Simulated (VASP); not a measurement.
# TlBr (Pm-3m) in VASP: settings compared, part 2 of 2

VASP 6.6.1.

**3. Single point, PBEsol**

File INCAR:

```
PREC     = Accurate       # precision mode
ENCUT    = 500            # plane-wave cutoff, eV
EDIFF    = 1E-6           # SCF threshold, eV
ISMEAR   = 0              # smearing method
SIGMA    = 0.01           # smearing width, eV
LREAL    = False          # projectors in reciprocal space
LASPH    = True           # aspherical terms in the spheres
NELM     = 120            # most SCF steps
ALGO     = Normal         # electronic algorithm
ISIF     = 2              # what is computed and relaxed
LWAVE    = False          # write WAVECAR
LCHARG   = False          # write CHGCAR
GGA      = PS             # functional
NBANDS   = 17             # bands
GGA_COMPAT= False
```

File KPOINTS:

```
regular mesh
0
Gamma
  2 2 2
```

File POSCAR:

```
TlBr
1.0
    3.9461933087      0.0000000000      0.0000000000
    0.0000000000      3.9461933087      0.0000000000
    0.0000000000      0.0000000000      3.9461933087
Tl Br
1 1
Direct
    0.0000000000      0.0000000000      0.0000000000
    0.5000000000      0.5000000000      0.5000000000
```

Potentials or basis: VASP PAW PBE potentials, release 64 (Tl_d, Br).

The run is started by

```console
cat potpaw_PBE.64/Tl_d/POTCAR potpaw_PBE.64/Br/POTCAR > POTCAR
mpirun -np 1 vasp_std > vasp.out
```

OUTCAR:

```text
PREC = Accurate
   ENCUT = 500
   EDIFF = 1E-6
   ISMEAR = 0
   LREAL = False
   LASPH = True
   NELM = 120
   ISIF = 2
   GGA = PS

 ion  position               nearest neighbor table
   1  0.000  0.000  0.000-   2 3.42   2 3.42   2 3.42   2 3.42   2 3.42   2 3.42   2 3.42   2 3.42

   2  0.500  0.500  0.500-   1 3.42   1 3.42   1 3.42   1 3.42   1 3.42   1 3.42   1 3.42   1 3.42

  LATTYP: Found a simple cubic cell.
 ALAT       =     3.9461933087

  Lattice vectors:

 A1 = (   3.9461933087,   0.0000000000,   0.0000000000)
 A2 = (   0.0000000000,   3.9461933087,   0.0000000000)
 A3 = (   0.0000000000,   0.0000000000,   3.9461933087)

Analysis of symmetry for initial positions (statically):
=====================================================================
 Subroutine PRICEL returns:
 Original cell was already a primitive cell.

 Routine SETGRP: Setting up the symmetry group for a
 simple cubic supercell.

 Subroutine GETGRP returns: Found 48 space group operations
 (whereof 48 operations were pure point group operations)
 out of a pool of 48 trial point group operations.

The static configuration has the point symmetry O_h .

[... 138 lines left out ...]
  energy without entropy =       -5.47030969  energy(sigma->0) =       -5.47030969

 E-fermi :   2.7592     XC(G=0):  -9.2459

 val. band max:        2.7077635733   @ k =   0.5000   0.0000   0.0000
 cond. band min:       4.2206611771   @ k =   0.5000   0.0000   0.0000
 fundamental gap:      1.5128976039
 Fermi energy:         2.7591976901

 k-point     1 :       0.0000    0.0000    0.0000
  band No.  band energies     occupation
      1     -11.0575      2.00000
      2      -7.6601      2.00000
      3      -7.6601      2.00000
      4      -7.4644      2.00000
      5      -7.4644      2.00000
      6      -7.4644      2.00000
[... 57 lines left out ...]
      4      -7.6146      2.00000
      5      -7.4049      2.00000
      6      -7.4049      2.00000
[... 9 lines left out ...]
     16      15.5032      0.00000
     17      18.9408      0.00000

------------------------ aborting loop because EDIFF is reached ----------------------------------------

  FORCE on cell =-STRESS in cart. coord.  units (eV):
  Direction    XX          YY          ZZ          XY          YZ          ZX
  --------------------------------------------------------------------------------------
  -------------------------------------------------------------------------------------
  Total        1.2597543      1.2597543      1.2597543     -0.0000000     -0.0000000     -0.0000000
  in kB       32.8444034     32.8444034     32.8444034     -0.0000000     -0.0000000     -0.0000000
  external PRESSURE =      32.8444034 kB  Pullay stress =       0.0000000 kB

 VOLUME and BASIS-vectors are now :
 -----------------------------------------------------------------------------
  energy-cutoff  :      500.00
  volume of cell :       61.45
      direct lattice vectors                 reciprocal lattice vectors
     3.946193309  0.000000000  0.000000000     0.253408772  0.000000000  0.000000000
     0.000000000  3.946193309  0.000000000     0.000000000  0.253408772  0.000000000
     0.000000000  0.000000000  3.946193309     0.000000000  0.000000000  0.253408772

 POSITION                                       TOTAL-FORCE (eV/Angst)
 -----------------------------------------------------------------------------------
      0.00000      0.00000      0.00000         0.000000      0.000000      0.000000
      1.97310      1.97310      1.97310         0.000000      0.000000      0.000000
 -----------------------------------------------------------------------------------
    total drift:                               -0.000000     -0.000000     -0.000000

  FREE ENERGIE OF THE ION-ELECTRON SYSTEM (eV)
  ---------------------------------------------------
  free  energy   TOTEN  =        -5.4703096915 eV

  energy  without entropy=       -5.4703096915  energy(sigma->0) =       -5.47030969
```

stdout:

```text
POSCAR found type information on POSCAR TlBr
 POSCAR found :  2 types and       2 ions
 scaLAPACK will be used
 -----------------------------------------------------------------------------
|                                                                             |
|                                                                             |
|     You enforced a specific xc type in the INCAR file but a different       |
|     I HOPE YOU KNOW WHAT YOU ARE DOING!                                     |
|                                                                             |
 -----------------------------------------------------------------------------

 LDA part: xc-table for (Slater+PW92), standard interpolation
 POSCAR, INCAR and KPOINTS ok, starting setup
 FFT: planning ... GRIDC
 FFT: planning ... GRID_SOFT
 FFT: planning ... GRID
 WAVECAR not read
 entering main loop
```

Wall time 11 s (1 thread of Intel Xeon 8259CL, shared host); peak memory 0.13 GiB.

What came out:

```yaml
Free_energy: -5.4703 eV
Pressure: 3.3 GPa
Band_gap_on_the_k_mesh: 1.51 eV
```

Levels at points of the mesh, in eV from the valence-band top:
| k point | band 6 | band 7 | band 8 | band 9 | band 10 | band 11 | band 12 | band 13 | band 14 | band 15 |
| --- | --- | --- | --- | --- | --- | --- | --- | --- | --- | --- |
| (0.00, 0.00, 0.00) | -10.17 | -4.97 | -1.36 | -1.36 | -1.36 | 6.70 | 6.70 | 7.09 | 7.09 | 7.09 |
| (0.50, 0.00, 0.00) | -10.17 | -5.92 | -0.79 | -0.79 | 0.00 | 1.51 | 5.49 | 5.49 | 7.71 | 10.11 |
| (0.50, 0.50, 0.00) | -10.12 | -4.09 | -3.15 | -3.15 | -0.70 | 4.72 | 4.72 | 7.18 | 7.46 | 10.18 |
| (0.50, 0.50, 0.50) | -10.11 | -3.03 | -2.01 | -2.01 | -2.01 | 1.74 | 1.74 | 1.74 | 12.80 | 12.80 |

Caveat: the k points lie up to 0.80 Å⁻¹ apart; the PAW data sets were made with another functional, which shifts forces and pressure a little; spin-orbit coupling is left out, which moves the levels of the heavy elements.

**4. Single point, r2SCAN**

POSCAR is that of step 3.

File INCAR.step1:

```
SYSTEM = TlBr
PREC = Accurate
ENCUT = 550
ISMEAR = 0
SIGMA = 0.01
LREAL = .False.
LASPH = .True.
NELM = 120
NBANDS = 17
GGA = PE
ALGO = Normal
EDIFF = 1E-5
LWAVE = .True.
LCHARG = .False.
GGA_COMPAT = .False.
```

File INCAR.step2:

```
SYSTEM = TlBr
PREC = Accurate
ENCUT = 550
EDIFF = 1E-6
ISMEAR = 0
SIGMA = 0.01
LREAL = .False.
LASPH = .True.
NELM = 120
ALGO = Normal
ISIF = 2
LWAVE = .False.
LCHARG = .False.
METAGGA = R2SCAN
LMIXTAU = .True.
NBANDS = 17
ISTART = 1
GGA_COMPAT = .False.
```

File KPOINTS:

```
regular mesh
0
Gamma
  2 2 2
  0 0 0
```

The run is started by

```console
cat potpaw_PBE.64/Tl_d/POTCAR potpaw_PBE.64/Br/POTCAR > POTCAR
cp INCAR.step1 INCAR
mpirun -np 1 vasp_std > vasp.out
cp INCAR.step2 INCAR
mpirun -np 1 vasp_std > vasp.out
```

It took 66 s on 1 thread of Intel Xeon 8259CL, shared host; peak memory 0.14 GiB.

It converged, with:

```
Free energy            : -67.8937 eV
Pressure               : 4.4 GPa
Band gap on the k mesh : 2.11 eV
```

Levels at points of the mesh, in eV from the valence-band top:
```csv
k point,band 6,band 7,band 8,band 9,band 10,band 11,band 12,band 13,band 14,band 15
"(0.00, 0.00, 0.00)",-10.53,-4.82,-1.41,-1.41,-1.41,7.40,7.40,7.69,7.69,7.69
"(0.50, 0.00, 0.00)",-10.52,-5.88,-0.87,-0.87,0.00,2.11,6.07,6.07,8.43,10.94
"(0.50, 0.50, 0.00)",-10.48,-3.97,-3.15,-3.15,-0.78,5.20,5.20,7.78,8.28,10.90
"(0.50, 0.50, 0.50)",-10.48,-2.93,-2.07,-2.07,-2.07,2.26,2.26,2.26,13.87,13.87
```

Caveat: the k points lie up to 0.80 Å⁻¹ apart; the PAW data sets were made with another functional, which shifts forces and pressure a little; spin-orbit coupling is left out, which moves the levels of the heavy elements. A k mesh can miss the band edges.

**5. Single point, PBE**

File INCAR:

```
PREC = Accurate
ENCUT = 500
EDIFF = 1E-6
ISMEAR = 0
SIGMA = 0.01
LREAL = F
LASPH = T
NELM = 120
ALGO = Normal
ISIF = 2
LWAVE = F
LCHARG = T
GGA = PE
LELF = T
LVHAR = T
NBANDS = 17
GGA_COMPAT = F
```

File KPOINTS:

```
Automatic mesh
0
Gamma
  4 4 4
```

POSCAR is that of step 4.

The run is started by

```console
cat potpaw_PBE.64/Tl_d/POTCAR potpaw_PBE.64/Br/POTCAR > POTCAR
mpirun -np 1 vasp_std > vasp.out
```

It took 23 s on 1 thread of Intel Xeon 8259CL, shared host; peak memory 0.14 GiB.

It converged, with:

| Quantity | Value |
| --- | --- |
| Free energy | -5.5037 eV |
| Pressure | 2.0 GPa |
| Band gap on the k mesh | 1.78 eV |

Levels at points of the mesh, in eV from the valence-band top:
| k point | band 7 | band 8 | band 9 | band 10 | band 11 | band 12 | band 13 | band 14 |
| --- | --- | --- | --- | --- | --- | --- | --- | --- |
| (0.00, 0.00, 0.00) | -4.72 | -1.42 | -1.42 | -1.42 | 6.94 | 6.94 | 7.31 | 7.31 |
| (0.50, 0.00, 0.00) | -5.71 | -0.89 | -0.89 | 0.00 | 1.78 | 5.75 | 5.75 | 7.90 |
| (0.50, 0.50, 0.00) | -3.82 | -3.11 | -3.11 | -0.80 | 4.89 | 4.89 | 7.45 | 7.67 |
| (0.50, 0.50, 0.50) | -2.76 | -2.05 | -2.05 | -2.05 | 2.03 | 2.03 | 2.03 | 12.97 |

Caveat: spin-orbit coupling is left out, which moves the levels of the heavy elements.

**6. Overview**

| level | potentials or basis | k mesh | cutoff (eV) | gap on the mesh (eV) | pressure (GPa) |
| --- | --- | --- | --- | --- | --- |
| LDA | VASP PAW LDA potentials, release 64 (Tl_d, Br) | 2 × 2 × 2 | 500 | 1.40 | 1.7 |
| PBEsol | VASP PAW PBE potentials, release 64 (Tl_d, Br) | 2 × 2 × 2 | 500 | 1.51 | 3.3 |
| r2SCAN | VASP PAW PBE potentials, release 64 (Tl_d, Br) | 2 × 2 × 2 | 550 | 2.11 | 4.4 |
| PBE | VASP PAW PBE potentials, release 64 (Tl_d, Br) | 4 × 4 × 4 | 500 | 1.78 | 2.0 |

Alike in all rows: task single point; no spin polarisation; cell as given; smearing gaussian 0.01 eV.

Caveats: some runs use coarse meshes; spin-orbit coupling is left out, which moves the levels of the heavy elements; the PAW data sets were made with another functional, which shifts forces and pressure a little (at least some runs).

Total energies depend on the potentials used, so only differences within one code and one set of settings carry meaning.
